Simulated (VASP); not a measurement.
# GaN (R3m) in VASP: single point with HSE06

Aim: the single point of GaN with HSE06.

Program: VASP 6.6.1. These are calculated values, not measurements. Logs are shortened: lines on timing, memory, paths and dates and some standing lists are left out, and cuts for length are marked.

## (1) The cell of the first run

The structure is trigonal, space group R3m (No. 160). The conventional cell has a = 3.180 Å, b = 3.180 Å, c = 7.907 Å, α = 90.00°, β = 90.00°, γ = 120.00°. Within 2.6 Å of Ga (site symmetry 3m) lie 4 N at 1.95 to 1.97 Å. Within 2.6 Å of N (site symmetry 3m) lie 4 Ga at 1.95 to 1.97 Å.

## (2) Single point, HSE06 (strain along [111] +1.5%)

Input file POSCAR:

```
GaN
1.0
    0.0224895254      2.2714420690      2.2714420690
    2.2714420690      0.0224895254      2.2714420690
    2.2714420690      2.2714420690      0.0224895254
Ga N
1 1
Direct
    0.0006617303      0.0006617303      0.0006617303
    0.2493382697      0.2493382697      0.2493382697
```

Input file INCAR.step1:

```
PREC = Accurate
ENCUT = 520
EDIFF = 1E-5
ISMEAR = 0
SIGMA = 0.01
LREAL = False
LASPH = True
NELM = 80
ALGO = Normal
ISIF = 2
LWAVE = True
LCHARG = False
NBANDS = 16
GGA = PE
```

Input file INCAR.step2:

```
PREC = Accurate
ENCUT = 520
EDIFF = 1E-6
ISMEAR = 0
SIGMA = 0.01
LREAL = False
LASPH = True
NELM = 80
ALGO = Normal
ISIF = 2
LWAVE = False
LCHARG = False
GGA = PE
LHFCALC = True
HFSCREEN = 0.2079
PRECFOCK = Normal
NBANDS = 16
ISTART = 1
```

Input file KPOINTS:

```
regular mesh
0
Gamma
  6 6 6
```

Potentials or basis: VASP PAW PBE potentials, release 64 (Ga_d, N).

Run with:

```
$ cat potpaw_PBE.64/Ga_d/POTCAR potpaw_PBE.64/N/POTCAR > POTCAR
$ cp INCAR.step1 INCAR
$ mpirun -np 1 vasp_std > vasp.out
$ cp INCAR.step2 INCAR
$ mpirun -np 1 vasp_std > vasp.out
```

OUTCAR:

```text
PREC = Accurate
   ENCUT = 520
   EDIFF = 1E-6
   ISMEAR = 0
   LREAL = False
   LASPH = True
   NELM = 80
   ISIF = 2
   GGA = PE
   LHFCALC = True
   HFSCREEN = 0.2079
   PRECFOCK = Normal
   ISTART = 1

 ion  position               nearest neighbor table
   1  0.001  0.001  0.001-   2 1.95   2 1.95   2 1.95   2 1.97
   2  0.249  0.249  0.249-   1 1.95   1 1.95   1 1.95   1 1.97

  LATTYP: Found a trigonal (rhomboedric) cell.
 ALAT       =     3.2123829044
 COS(alpha) =     0.5098759986

  Lattice vectors:

 A1 = (   0.0224895254,   2.2714420690,   2.2714420690)
 A2 = (   2.2714420690,   0.0224895254,   2.2714420690)
 A3 = (   2.2714420690,   2.2714420690,   0.0224895254)

Analysis of symmetry for initial positions (statically):
=====================================================================
 Subroutine PRICEL returns:
 Original cell was already a primitive cell.

 Routine SETGRP: Setting up the symmetry group for a
 trigonal (rhombohedral) supercell.

 Subroutine GETGRP returns: Found  6 space group operations
 (whereof  6 operations were pure point group operations)
 out of a pool of 12 trial point group operations.

The static configuration has the point symmetry C_3v.

Analysis of symmetry for dynamics (positions and initial velocities):
=====================================================================
 Subroutine PRICEL returns:
 Original cell was already a primitive cell.

 Routine SETGRP: Setting up the symmetry group for a
 trigonal (rhombohedral) supercell.

 Subroutine GETGRP returns: Found  6 space group operations
 (whereof  6 operations were pure point group operations)
 out of a pool of 12 trial point group operations.

The dynamic configuration has the point symmetry C_3v.

 Subroutine INISYM returns: Found  6 space group operations
 (whereof  6 operations are pure point group operations),
 and found     1 'primitive' translations

----------------------------------------------------------------------------------------

                                     Primitive cell

  volume of cell :      23.0907

  direct lattice vectors                    reciprocal lattice vectors
     0.022489525  2.271442069  2.271442069    -0.223420923  0.221230522  0.221230522
[... 85 lines left out ...]
   NELM   =     80;   NELMIN=  2; NELMDL=  0     # of ELM steps
   EDIFF  = 0.1E-05   stopping-criterion for ELM
   LREAL  =      F    real-space projection
   EDIFFG = 0.1E-04   stopping-criterion for IOM
   NSW    =      0    number of steps for IOM
   IBRION =     -1    ionic relax: 0-MD 1-quasi-New 2-CG
   NFREE  =      0    steps in history (QN), initial steepest desc. (CG)
   ISIF   =      2    stress and relaxation
   ISYM   =      3    0-nonsym 1-usesym 2-fastsym
   POTIM  = 0.5000    time-step for ionic-motion
   TEBEG  =    0.0;   TEEND  =   0.0 temperature during run
   PSTRESS=    0.0 pullay stress
   NELECT =      18.0000    total number of electrons
   NUPDOWN=      -1.0000    fix difference up-down
   EMIN   =  10.00;   EMAX   =-10.00  energy-range for DOS
   EFERMI =   0.00;   METHOD = LEGACY
   ISMEAR =     0;   SIGMA  =   0.01  broadening in eV -4-tet -1-fermi 0-gaus
   EFERMI_NEDOS =   21; number of points for ismear=-14 and -15
   IALGO  =     38    algorithm
   IMIX   =      1    mixing-type and parameters
     AMIX     =   0.40;   BMIX     =  1.00
     AMIX_MAG =   1.60;   BMIX_MAG =  1.00
  volume/ion in A,a.u.               =      11.55        77.91
  Fermi-wavevector in a.u.,A,eV,Ry     =   1.506677  2.847206 30.886235  2.270074
  Thomas-Fermi vector in A             =   2.617363
   LORBIT       =      0    0 simple, 1 ext, 2 COOP (PROOUT), +10 PAW based schemes
   GGA     = PE    functional components
   LHFCALC =     T    Hartree Fock is set to
   PRECFOCK=normal    Normal, Fast or Accurate (Low or Medium for compatibility)
   ENCUT4O =  -1.0   cutoff for four orbital integrals eV
   NKREDX  =     1    reduce k-point grid by
   NKREDY  =     1    reduce k-point grid by
   NKREDZ  =     1    reduce k-point grid by
   AEXX    =    0.2500 exact exchange contribution
   HFSCREEN=    0.2079 screening length (either q_TF or 0.3 A-1)
   HFSCREENC=   0.2079 screening length for correlation (either q_TF or 0.3 A-1)
   ENCUTFOCK=  -1.0 apply spherical cutoff to Coloumb kernel
   IVDW    =     0    specifies the selected vdW correction
   LEPSILON=     F    determine dielectric tensor
   LRPA    =     F    only Hartree local field effects (RPA)
 non-spin polarized calculation
 Gauss-broadening in eV      SIGMA  =   0.01
  energy-cutoff  :      520.00
  volume of cell :       23.09
 maximum number of plane-waves:       632
  NGX = 18; NGY = 18; NGZ = 18

 number of electron      17.9999999 magnetization

 Free energy of the ion-electron system (eV)
  ---------------------------------------------------
  ext. energy  EPLUGINS =         0.00000000
  ---------------------------------------------------
  free energy    TOTEN  =       -14.73167976 eV

  energy without entropy =      -14.73167976  energy(sigma->0) =      -14.73167976

 E-fermi :   4.4453     XC(G=0):  -9.5263

 val. band max:        4.4003096321   @ k =   0.0000   0.0000   0.0000
 cond. band min:       7.2734616167   @ k =   0.0000   0.0000   0.0000
 fundamental gap:      2.8731519847
 Fermi energy:         4.4452630689

 k-point     1 :       0.0000    0.0000    0.0000
  band No.  band energies     occupation
      1     -12.9934      2.00000
      2     -11.2066      2.00000
      3     -11.2039      2.00000
      4     -11.2039      2.00000
      5     -10.8973      2.00000
      6     -10.8973      2.00000
[... 433 lines left out ...]
      3     -11.0201      2.00000
      4     -10.9181      2.00000
      5     -10.8627      2.00000
      6      -8.4926      2.00000
[... 8 lines left out ...]
     15      26.7004      0.00000
     16      29.2964      0.00000

 [... further k-points ...]
[... 5 lines left out ...]
  --------------------------------------------------------------------------------------
  -------------------------------------------------------------------------------------
  Total       -0.4196980     -0.4196980     -0.4196980     -0.2327053     -0.2327053     -0.2327053
  in kB      -29.1212893    -29.1212893    -29.1212893    -16.1465542    -16.1465542    -16.1465542
  external PRESSURE =     -29.1212893 kB  Pullay stress =       0.0000000 kB

 VOLUME and BASIS-vectors are now :
 -----------------------------------------------------------------------------
  energy-cutoff  :      520.00
  volume of cell :       23.09
      direct lattice vectors                 reciprocal lattice vectors
     0.022489525  2.271442069  2.271442069    -0.223420923  0.221230522  0.221230522
     2.271442069  0.022489525  2.271442069     0.221230522 -0.223420923  0.221230522
     2.271442069  2.271442069  0.022489525     0.221230522  0.221230522 -0.223420923

 POSITION                                       TOTAL-FORCE (eV/Angst)
 -----------------------------------------------------------------------------------
      0.00302      0.00302      0.00302        -0.002488     -0.002488     -0.002488
      1.13832      1.13832      1.13832         0.002488      0.002488      0.002488
 -----------------------------------------------------------------------------------
    total drift:                                0.000113      0.000113      0.000104

  FREE ENERGIE OF THE ION-ELECTRON SYSTEM (eV)
  ---------------------------------------------------
  free  energy   TOTEN  =       -14.7316797649 eV

  energy  without entropy=      -14.7316797649  energy(sigma->0) =      -14.73167976
```

It took 81 min on 1 thread of AMD EPYC 7R43 (Zen 3), shared host; peak memory 0.22 GiB.

Results:

```
Free energy            : -14.7317 eV
Pressure               : -2.9 GPa
Largest force          : 0.004 eV/Å
Band gap on the k mesh : 2.87 eV
```

Forces in eV/Å, atoms in the order of the input:
```
Ga  -0.002 -0.002 -0.002
N    0.002  0.002  0.002
```

Stress tensor (GPa, compression positive):
```
-2.91 -1.61 -1.61
-1.61 -2.91 -1.61
-1.61 -1.61 -2.91
```

Levels at points of the mesh, in eV from the valence-band top:
```csv
k point,band 5,band 6,band 7,band 8,band 9,band 10,band 11,band 12,band 13,band 14
"(0.00, 0.00, 0.00)",-15.30,-15.30,-0.09,0.00,0.00,2.87,11.59,11.94,11.94,19.21
"(0.50, 0.00, 0.00)",-15.26,-13.62,-7.49,-1.11,-1.05,5.93,10.34,11.73,11.82,17.19
"(0.50, 0.50, 0.00)",-15.23,-13.08,-6.56,-2.97,-2.84,4.41,8.07,13.46,15.86,15.93
"(0.50, 0.50, 0.50)",-15.26,-13.70,-7.57,-0.99,-0.99,6.12,10.28,11.98,11.98,17.30
```

Caveat: the cell differs from its parent crystal (strain along [111] +1.5%); the structure was generated, so it needn't be the stable form of GaN; the PAW data sets were made with another functional, which shifts forces and pressure a little.
